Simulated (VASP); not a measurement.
# Fe3W in VASP: a series of runs

Fe3W is run at these levels: LDA; tasks: single point.

All numbers are computed with VASP 6.6.1; they aren't measurements. Logs are shortened: lines on timing, memory, paths and dates and some standing lists are left out, and cuts for length are marked.

## Step 1: The cell of the first run

The structure is cubic, space group Pm-3m (No. 221). Conventional cell: a = 3.634 Å, b = 3.634 Å, c = 3.634 Å, α = 90.00°, β = 90.00°, γ = 90.00°. Fe (site symmetry 4/mmm) has 8 Fe at 2.57 Å and 4 W at 2.57 Å within 3.4 Å. Within 3.4 Å of W (site symmetry m-3m) lie 12 Fe at 2.57 Å.

## Step 2: Single point, LDA, collinear spin, ferromagnetic start

Input file INCAR:

```
ALGO = Normal
EDIFF = 1E-6
ENCUT = 520
GGA = CA
ISIF = 2
ISMEAR = -1
ISPIN = 2
LASPH = T
LCHARG = F
LMAXMIX = 4
LORBIT = 11
LREAL = F
LWAVE = F
MAGMOM = 3.5 3.5 3.5 0
NBANDS = 31
NELM = 150
PREC = Accurate
SIGMA = 0.05
```

Input file KPOINTS:

```
k-points
0
Gamma
  6 6 6
```

Input file POSCAR:

```
Fe3W
1.0
    3.6335800000      0.0000000000      0.0000000000
    0.0000000000      3.6335800000      0.0000000000
    0.0000000000      0.0000000000      3.6335800000
Fe W
3 1
Direct
    0.0000000000      0.5000000000      0.5000000000
    0.5000000000      0.0000000000      0.5000000000
    0.5000000000      0.5000000000      0.0000000000
    0.0000000000      0.0000000000      0.0000000000
```

Potentials or basis: VASP PAW LDA potentials, release 64 (Fe, W_sv).

Launch:

```bash
cat potpaw_LDA.64/Fe/POTCAR potpaw_LDA.64/W_sv/POTCAR > POTCAR
mpirun -np 1 vasp_std > vasp.out
```

OUTCAR:

```text
EDIFF = 1E-6
   ENCUT = 520
   GGA = CA
   ISIF = 2
   ISMEAR = -1
   ISPIN = 2
   LASPH = T
   LORBIT = 11
   LREAL = F
   NELM = 150
   PREC = Accurate

 ion  position               nearest neighbor table
   1  0.000  0.500  0.500-   2 2.57   3 2.57   4 2.57   3 2.57   4 2.57   2 2.57   4 2.57   4 2.57
                             2 2.57   3 2.57   3 2.57   2 2.57
   2  0.500  0.000  0.500-   1 2.57   3 2.57   4 2.57   3 2.57   4 2.57   1 2.57   3 2.57   3 2.57
                             1 2.57   4 2.57   4 2.57   1 2.57
   3  0.500  0.500  0.000-   1 2.57   2 2.57   4 2.57   1 2.57   2 2.57   2 2.57   4 2.57   2 2.57
                             1 2.57   4 2.57   1 2.57   4 2.57
   4  0.000  0.000  0.000-   1 2.57   2 2.57   3 2.57   1 2.57   2 2.57   1 2.57   3 2.57   1 2.57
                             2 2.57   3 2.57   2 2.57   3 2.57

  LATTYP: Found a simple cubic cell.
 ALAT       =     3.6335800000

  Lattice vectors:

 A1 = (   3.6335800000,   0.0000000000,   0.0000000000)
 A2 = (   0.0000000000,   3.6335800000,   0.0000000000)
 A3 = (   0.0000000000,   0.0000000000,   3.6335800000)

Analysis of symmetry for initial positions (statically):
=====================================================================
 Subroutine PRICEL returns:
 Original cell was already a primitive cell.

 Routine SETGRP: Setting up the symmetry group for a
 simple cubic supercell.

 Subroutine GETGRP returns: Found 48 space group operations
 (whereof 48 operations were pure point group operations)
 out of a pool of 48 trial point group operations.

The static configuration has the point symmetry O_h .

Analysis of symmetry for dynamics (positions and initial velocities):
=====================================================================
 Subroutine PRICEL returns:
 Original cell was already a primitive cell.

 Routine SETGRP: Setting up the symmetry group for a
 simple cubic supercell.

 Subroutine GETGRP returns: Found 48 space group operations
 (whereof 48 operations were pure point group operations)
 out of a pool of 48 trial point group operations.

The dynamic configuration has the point symmetry O_h .

Analysis of structural, dynamic, and magnetic symmetry:
=====================================================================
 Subroutine PRICEL returns:
[... 131 lines left out ...]
  Thomas-Fermi vector in A             =   2.624347
   LORBIT       =     11    0 simple, 1 ext, 2 COOP (PROOUT), +10 PAW based schemes
   GGA     = CA    functional components
   LHFCALC =     F    Hartree Fock is set to
   AEXX    =    0.0000 exact exchange contribution
   IVDW    =     0    specifies the selected vdW correction
   LEPSILON=     F    determine dielectric tensor
   LRPA    =     F    only Hartree local field effects (RPA)
 spin polarized calculation
  energy-cutoff  :      520.00
  volume of cell :       47.97
 maximum number of plane-waves:      1328
 NGX is ok and might be reduce to    28
   NGX = 13   NGY = 13   NGZ = 13

 number of electron      38.0000000 magnetization      10.5000000

 number of electron      37.9999990 magnetization       1.5073847

 Free energy of the ion-electron system (eV)
  ---------------------------------------------------
  ext. energy  EPLUGINS =         0.00000000
  ---------------------------------------------------
  free energy    TOTEN  =       -41.99683566 eV

  energy without entropy =      -41.95188897  energy(sigma->0) =      -41.97436231

 E-fermi :   7.6818     XC(G=0): -13.7901

 val. band max:        7.6703570569   @ k =   0.3333   0.3333   0.1667
 cond. band min:       7.6905892514   @ k =   0.5000   0.5000   0.0000
 fundamental gap:      0.0202321945
 Fermi energy:         7.6818153949

 spin component 1

 k-point     1 :       0.0000    0.0000    0.0000
  band No.  band energies     occupation
      1     -65.8383      1.00000
      2     -30.2782      1.00000
      3     -30.2782      1.00000
      4     -30.2782      1.00000
      5      -1.0427      1.00000
      6       2.2703      1.00000
[... 669 lines left out ...]
     30      17.8175      0.00000
     31      17.8175      0.00000
 Fermi energy:         7.6818153949

 spin component 2

 k-point     1 :       0.0000    0.0000    0.0000
  band No.  band energies     occupation
      1     -65.9057      1.00000
      2     -30.3626      1.00000
      3     -30.3626      1.00000
      4     -30.3626      1.00000
      5      -0.9880      1.00000
      6       2.4345      1.00000
[... 669 lines left out ...]
     30      17.9486      0.00000
     31      17.9486      0.00000

------------------------ aborting loop because EDIFF is reached ----------------------------------------

  FORCE on cell =-STRESS in cart. coord.  units (eV):
  Direction    XX          YY          ZZ          XY          YZ          ZX
  --------------------------------------------------------------------------------------
  -------------------------------------------------------------------------------------
  Total       -6.5462354     -6.5462354     -6.5462354      0.0000000      0.0000000      0.0000000
  in kB     -218.6240935   -218.6240935   -218.6240935      0.0000000      0.0000000      0.0000000
  external PRESSURE =    -218.6240935 kB  Pullay stress =       0.0000000 kB

 VOLUME and BASIS-vectors are now :
 -----------------------------------------------------------------------------
  energy-cutoff  :      520.00
  volume of cell :       47.97
      direct lattice vectors                 reciprocal lattice vectors
     3.633580000  0.000000000  0.000000000     0.275210674  0.000000000  0.000000000
     0.000000000  3.633580000  0.000000000     0.000000000  0.275210674  0.000000000
     0.000000000  0.000000000  3.633580000     0.000000000  0.000000000  0.275210674

 POSITION                                       TOTAL-FORCE (eV/Angst)
 -----------------------------------------------------------------------------------
      0.00000      1.81679      1.81679         0.000000      0.000000      0.000000
      1.81679      0.00000      1.81679         0.000000      0.000000      0.000000
      1.81679      1.81679      0.00000         0.000000      0.000000      0.000000
      0.00000      0.00000      0.00000         0.000000      0.000000      0.000000
 -----------------------------------------------------------------------------------
    total drift:                                0.000000      0.000000      0.000000

  FREE ENERGIE OF THE ION-ELECTRON SYSTEM (eV)
  ---------------------------------------------------
  free  energy   TOTEN  =       -41.9968356568 eV

  energy  without entropy=      -41.9518889703  energy(sigma->0) =      -41.97436231

 total charge

# of ion       s       p       d       tot
------------------------------------------
    1        0.508   0.582   6.349   7.438
    2        0.508   0.582   6.349   7.438
    3        0.508   0.582   6.349   7.438
    4        2.445   6.316   3.316  12.077
--------------------------------------------------
tot          3.968   8.061  22.363  34.392

 magnetization (x)

# of ion       s       p       d       tot
------------------------------------------
    1       -0.000   0.001   0.552   0.553
    2       -0.000   0.001   0.552   0.553
    3       -0.000   0.001   0.552   0.553
    4       -0.005  -0.010  -0.153  -0.168
--------------------------------------------------
tot         -0.005  -0.008   1.504   1.491
```

stdout:

```text
POSCAR found type information on POSCAR FeW
 POSCAR found :  2 types and       4 ions
 scaLAPACK will be used
 LDA part: xc-table for (Slater(with rela. corr.)+CA(PZ))
 , standard interpolation
 POSCAR, INCAR and KPOINTS ok, starting setup
 FFT: planning ... GRIDC
 FFT: planning ... GRID_SOFT
 FFT: planning ... GRID
 WAVECAR not read
 entering main loop
```

Wall time 99 s (1 thread of Intel Xeon 8259CL, shared host); peak memory 0.18 GiB.

What came out:

| Item | Value |
| --- | --- |
| Free energy | -41.9968 eV |
| Pressure | -21.9 GPa |
| Net moment | 1.51 μB per cell |
| Site moments | Fe +0.55; W -0.17 μB |
| Valence electrons inside the program's atomic spheres | Fe 7.44; W 12.08 |

Levels at points of the mesh, in eV from the Fermi level:
Spin up:
```
           k point  band 18  band 19  band 20  band 21  band 22  band 23
(0.00, 0.00, 0.00)     0.84     0.84     0.84     2.32     2.32     3.15
(0.50, 0.00, 0.00)    -0.57    -0.57     0.04     0.46     0.46     0.84
(0.50, 0.50, 0.00)    -0.92    -0.92    -0.42    -0.27     1.08     1.08
(0.50, 0.50, 0.50)     0.57     0.57     0.57     0.68     0.68     0.68
```
Spin down:
```
           k point  band 16  band 17  band 18  band 19  band 20  band 21
(0.00, 0.00, 0.00)     0.48     1.07     1.29     1.29     1.29     2.69
(0.50, 0.00, 0.00)    -0.35    -0.15    -0.15    -0.04     0.65     0.65
(0.50, 0.50, 0.00)    -1.60    -0.43    -0.27    -0.27     0.01     0.15
(0.50, 0.50, 0.50)    -1.05     0.09     0.72     0.72     0.72     1.08
```

Caveat: the cell stands under tension; spin-orbit coupling is left out, which moves the levels of the heavy elements.

## Step 3: Single point, LDA, collinear spin, ferromagnetic start

Input file INCAR:

```
SYSTEM = Fe3W
  PREC = Accurate
  ENCUT = 520
  EDIFF = 1E-6
  ISMEAR = -1
  SIGMA = 0.05
  LREAL = .False.
  LASPH = .True.
  NELM = 150
  ALGO = Normal
  ISIF = 2
  LWAVE = .False.
  LCHARG = .False.
  ISPIN = 2
  MAGMOM = 3.5 3.5 3.5 0
  LORBIT = 11
  LMAXMIX = 4
  NBANDS = 31
```

Input file KPOINTS:

```
Automatic mesh
0
Gamma
  6 6 6
  0 0 0
```

Changes to POSCAR since step 2:

```diff
@@ -9,3 +9,3 @@
     0.0000000000      0.5000000000      0.5000000000
-    0.5000000000      0.0000000000      0.5000000000
+    0.5000000000      0.0000000000      0.4724789326
     0.5000000000      0.5000000000      0.0000000000
```

Potentials or basis: VASP PAW LDA potentials, release 64 (Fe, W_sv).

Launch:

```bash
cat potpaw_LDA.64/Fe/POTCAR potpaw_LDA.64/W_sv/POTCAR > POTCAR
mpirun -np 1 vasp_std > vasp.out
```

It took 6.2 min on 1 thread of Intel Xeon 8259CL, shared host; peak memory 0.26 GiB.

Results (log left out):

```
Free energy                                           : -41.9615 eV
Pressure                                              : -21.3 GPa
Largest force                                         : 0.697 eV/Å
Net moment                                            : 1.41 μB per cell
Site moments                                          : Fe +0.57, +0.47, +0.52; W -0.16 μB
Valence electrons inside the program's atomic spheres : Fe 7.44, 7.45 (each value once); W 12.08
```

Forces in eV/Å, atoms in the order of the input:
```
Fe   0.000  0.000 -0.132
Fe   0.000  0.000  0.697
Fe   0.000  0.000 -0.222
W    0.000  0.000 -0.343
```

Levels at points of the mesh, in eV from the Fermi level:
Spin up:
| k point | band 17 | band 18 | band 19 | band 20 | band 21 | band 22 | band 23 | band 24 |
| --- | --- | --- | --- | --- | --- | --- | --- | --- |
| (0.00, 0.00, 0.00) | 0.49 | 0.85 | 0.85 | 0.86 | 2.29 | 2.35 | 3.16 | 3.17 |
| (0.50, 0.00, 0.00) | -0.58 | -0.57 | -0.52 | 0.09 | 0.40 | 0.51 | 0.95 | 1.53 |
| (0.00, 0.50, 0.00) | -0.60 | -0.55 | -0.53 | 0.04 | 0.50 | 0.52 | 0.85 | 1.53 |
| (0.00, 0.00, 0.50) | -0.57 | -0.57 | -0.48 | 0.03 | 0.48 | 0.50 | 0.86 | 1.55 |
| (0.50, 0.50, 0.00) | -0.95 | -0.91 | -0.91 | -0.42 | -0.24 | 1.09 | 1.15 | 1.41 |
| (0.00, 0.50, 0.50) | -0.95 | -0.89 | -0.84 | -0.42 | -0.22 | 1.09 | 1.13 | 1.37 |
| (0.50, 0.00, 0.50) | -0.93 | -0.91 | -0.84 | -0.41 | -0.27 | 1.12 | 1.13 | 1.37 |
| (0.50, 0.50, 0.50) | -0.04 | 0.51 | 0.57 | 0.62 | 0.70 | 0.71 | 0.77 | 2.06 |
Spin down:
| k point | band 17 | band 18 | band 19 | band 20 | band 21 | band 22 |
| --- | --- | --- | --- | --- | --- | --- |
| (0.00, 0.00, 0.00) | 1.04 | 1.26 | 1.27 | 1.29 | 2.62 | 2.70 |
| (0.50, 0.00, 0.00) | -0.19 | -0.15 | -0.07 | 0.62 | 0.69 | 0.72 |
| (0.00, 0.50, 0.00) | -0.15 | -0.12 | -0.07 | 0.63 | 0.67 | 0.76 |
| (0.00, 0.00, 0.50) | -0.19 | -0.18 | 0.06 | 0.66 | 0.66 | 0.67 |
| (0.50, 0.50, 0.00) | -0.46 | -0.36 | -0.26 | -0.03 | 0.16 | 1.25 |
| (0.00, 0.50, 0.50) | -0.41 | -0.29 | -0.29 | -0.04 | 0.15 | 1.27 |
| (0.50, 0.00, 0.50) | -0.45 | -0.26 | -0.25 | 0.01 | 0.14 | 1.26 |
| (0.50, 0.50, 0.50) | 0.09 | 0.69 | 0.74 | 0.74 | 1.04 | 1.08 |

Caveat: the cell stands under tension; spin-orbit coupling is left out, which moves the levels of the heavy elements.

## Step 4: Single point, LDA, collinear spin, ferromagnetic start

Input file INCAR:

```
SYSTEM = Fe3W
ALGO = Normal ; EDIFF = 1E-6
ENCUT = 520 ; GGA = CA
ISIF = 2 ; ISMEAR = -1
ISPIN = 2 ; LASPH = .True.
LCHARG = .False. ; LMAXMIX = 4
LORBIT = 11 ; LREAL = .False.
LWAVE = .False. ; MAGMOM = 3.5 3.5 3.5 0
NBANDS = 31 ; NELM = 150
PREC = Accurate ; SIGMA = 0.05
```

Input file KPOINTS:

```
k-points
0
Gamma
  6 6 6
  0 0 0
```

Changes to POSCAR since step 3:

```diff
@@ -9,3 +9,3 @@
     0.0000000000      0.5000000000      0.5000000000
-    0.5000000000      0.0000000000      0.4724789326
+    0.5000000000      0.0000000000      0.5275210674
     0.5000000000      0.5000000000      0.0000000000
```

Launch:

```bash
cat potpaw_LDA.64/Fe/POTCAR potpaw_LDA.64/W_sv/POTCAR > POTCAR
mpirun -np 1 vasp_std > vasp.out
```

Run time: 5 min. Hardware: 1 thread of Intel Xeon 8259CL, shared host; peak memory 0.26 GiB.

The run converged. Its results:

```yaml
Free_energy: -41.9615 eV
Pressure: -21.3 GPa
Largest_force: 0.697 eV/Å
Net_moment: 1.41 μB per cell
Site_moments: Fe +0.57, +0.47, +0.52; W -0.16 μB
Valence_electrons_inside_the_program's_atomic_spheres: Fe 7.44, 7.45 (each value once); W 12.08
```

Forces in eV/Å, atoms in the order of the input:
```
Fe   0.000  0.000  0.132
Fe   0.000  0.000 -0.697
Fe   0.000  0.000  0.222
W    0.000  0.000  0.343
```

Levels at points of the mesh, in eV from the Fermi level:
Spin up:
```csv
k point,band 16,band 17,band 18,band 19,band 20,band 21,band 22,band 23,band 24,band 25
"(0.00, 0.00, 0.00)",-0.15,0.49,0.85,0.85,0.86,2.29,2.35,3.16,3.17,3.27
"(0.50, 0.00, 0.00)",-0.90,-0.58,-0.57,-0.52,0.09,0.40,0.51,0.95,1.53,1.57
"(0.00, 0.50, 0.00)",-0.87,-0.60,-0.55,-0.53,0.04,0.50,0.52,0.85,1.53,1.55
"(0.00, 0.00, 0.50)",-0.89,-0.57,-0.57,-0.48,0.03,0.48,0.50,0.86,1.55,1.60
"(0.50, 0.50, 0.00)",-1.97,-0.95,-0.91,-0.91,-0.42,-0.24,1.09,1.15,1.41,2.29
"(0.00, 0.50, 0.50)",-2.04,-0.95,-0.89,-0.84,-0.42,-0.22,1.09,1.13,1.37,2.29
"(0.50, 0.00, 0.50)",-2.01,-0.93,-0.91,-0.84,-0.41,-0.27,1.12,1.13,1.37,2.28
"(0.50, 0.50, 0.50)",-1.48,-0.04,0.51,0.57,0.62,0.70,0.71,0.77,2.06,2.06
```
Spin down:
```
           k point  band 17  band 18  band 19  band 20  band 21  band 22
(0.00, 0.00, 0.00)     1.04     1.26     1.27     1.29     2.62     2.70
(0.50, 0.00, 0.00)    -0.19    -0.15    -0.07     0.62     0.69     0.72
(0.00, 0.50, 0.00)    -0.15    -0.12    -0.07     0.63     0.67     0.76
(0.00, 0.00, 0.50)    -0.19    -0.18     0.06     0.66     0.66     0.67
(0.50, 0.50, 0.00)    -0.46    -0.36    -0.26    -0.03     0.16     1.25
(0.00, 0.50, 0.50)    -0.41    -0.29    -0.29    -0.04     0.15     1.27
(0.50, 0.00, 0.50)    -0.45    -0.26    -0.25     0.01     0.14     1.26
(0.50, 0.50, 0.50)     0.09     0.69     0.74     0.74     1.04     1.08
```

Caveat: the cell stands under tension; spin-orbit coupling is left out, which moves the levels of the heavy elements.
